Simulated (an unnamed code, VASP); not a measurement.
# Two plane-wave programs on ZnS

```
Zn S
1.0
     3.80672    0.00000    0.00000
    -1.90336    3.29672    0.00000
     0.00000    0.00000    6.24574
Zn S
2 2
Direct
  0.21512 0.66667 0.00539
  0.66667 0.33333 0.50539
  0.33333 0.66667 0.37961
  0.66667 0.33333 0.87961
```

Alike in both runs: task single point; functional r2SCAN; k mesh 6 × 6 × 4; occupations gaussian, width 0.05 eV; no spin polarisation.

|  | VASP | unnamed code |
| --- | --- | --- |
| version | VASP 6.6.1 | unnamed code |
| potentials or method | VASP PAW PBE potentials, release 64 (Zn, S) | scalar-relativistic, plane waves, PAW |
| plane-wave cutoff (eV) | 520 | 500 |
| valence electrons in the cell | 36 | 36 |

|  | VASP | unnamed code | unnamed code less VASP |
| --- | --- | --- | --- |
| gap on the k mesh at the Fermi level (eV) | 2.71 | 2.69 | -0.012 |
| least direct gap on the mesh (eV) | 2.71 | 2.69 | -0.012 |
| pressure (GPa) | 4.1 | 3.9 | -0.12 |
| traceless stress, the component that is largest in VASP (GPa) | 6.29 | 6.17 | -0.122 |
| rms of the force components (eV/Å) | 1.810 | 1.786 | -0.0242 |

VASP's potentials were made for PBE, not for r2SCAN. Atom by atom the forces differ by 0.025 eV/Å (rms over components).

Run times:

|  | VASP | unnamed code |
| --- | --- | --- |
| wall time | not given | 18 s |
| run on | 1 core | 2 threads |
| processor | Intel Xeon 6975P-C (Granite Rapids) | Arm Neoverse V2 |
| launch command | `mpirun -np 1 vasp_std > vasp.out` | `dft run input.yaml --threads 2 --pin off --max-ram 5120MiB --backend cpu --events-out ev --progress --plain --runs-dir out` |

Each time is that of a single run on a host shared with other jobs, which can slow it. A time includes anything else that the run computed. The unnamed code was a development build. These times show the scale of the cost.
